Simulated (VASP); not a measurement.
Here is a VASP 6.6.1 calculation.

Contents of INCAR:

```
SYSTEM = TaN
  PREC = Accurate
  ENCUT = 600
  EDIFF = 1E-6
  ISMEAR = 0
  SIGMA = 0.1
  LREAL = .FALSE.
  LASPH = .TRUE.
  NELM = 120
  ALGO = Normal
  ISIF = 2
  LWAVE = .FALSE.
  LCHARG = .TRUE.
  LELF = .TRUE.
  LVHAR = .TRUE.
  NBANDS = 15
  GGA_COMPAT = .FALSE.
```

KPOINTS

```
regular mesh
0
G
  16 16 16
  0 0 0
```

Contents of POSCAR:

```
TaN
1.0
    0.0000000000      2.1738402916      2.1738402916
    2.1738402916      0.0000000000      2.1738402916
    2.1738402916      2.1738402916      0.0000000000
Ta N
1 1
Direct
    0.0000000000      0.0000000000      0.0000000000
    0.5000000000      0.5000000000      0.5000000000
```

Potentials or basis: VASP PAW LDA potentials, release 64 (Ta_pv, N).

Command:

```bash
$ cat potpaw_LDA.64/Ta_pv/POTCAR potpaw_LDA.64/N/POTCAR > POTCAR
$ mpirun -np 1 vasp_std > vasp.out
```

Problem. Estimate the band gap on the k mesh.

Solution. Zero (bands 8 and 9 overlap by 4.22 eV).

Problem. Predict the pressure.

Solution. 2.2 GPa.

Caveat: spin-orbit coupling is left out, which moves the levels of the heavy elements.

The LDA single point behind this (2 atoms in its input) took 56 s (wall time) on one MPI rank of Intel Xeon 8481C. The host was shared with other jobs.
